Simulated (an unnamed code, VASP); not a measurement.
Two plane-wave programs on ZrS2

```xyz
3
Lattice="3.5731 0.0000 0.0000 -1.7866 3.0944 0.0000 0.0000 0.0000 9.6444" Properties=species:S:1:pos:R:3 pbc="T T T"
Zr    0.0000    0.0000    0.0000
S     0.0000    2.0629    1.5713
S     0.0000    2.0629    8.0731
```

Change from the starting cell: species swapped into the MoSe2 type (P-6m2, No. 187).

Alike in both runs: functional PBE; k mesh 6 × 6 × 2; occupations gaussian, width 0.1 eV; no spin polarisation.

The unnamed code relaxed the structure, and its values are those at the end. VASP's run is a single point on that final structure, the one shown.

|  | VASP | unnamed code |
| --- | --- | --- |
| version | VASP 6.6.1 | unnamed code |
| potentials or method | VASP PAW PBE potentials, release 64 (Zr_sv, S), cutoff 500 eV | scalar-relativistic, plane waves, PAW |
| valence electrons in the cell | 24 | 24 |

```tsv
	VASP	unnamed code	unnamed code less VASP
gap on the k mesh at the Fermi level (eV)	1.07	1.06	-0.010
least direct gap on the mesh (eV)	1.23	1.22	-0.011
rms of the force components (eV/Å)	0.007	0.007	+0.0001
```

Time and hardware:

- unnamed code: 30 s of wall time on 1 thread of an AMD EPYC 9R14 (Zen 4), started by `dft run input.yaml --threads 1 --pin off --max-ram 2560MiB --backend cpu --events-out ev --progress --plain --runs-dir out`.

Each run was timed once on a host shared with other jobs, which can slow it. The unnamed code's time covers its whole relaxation, of 23 steps. The unnamed code was a development build.
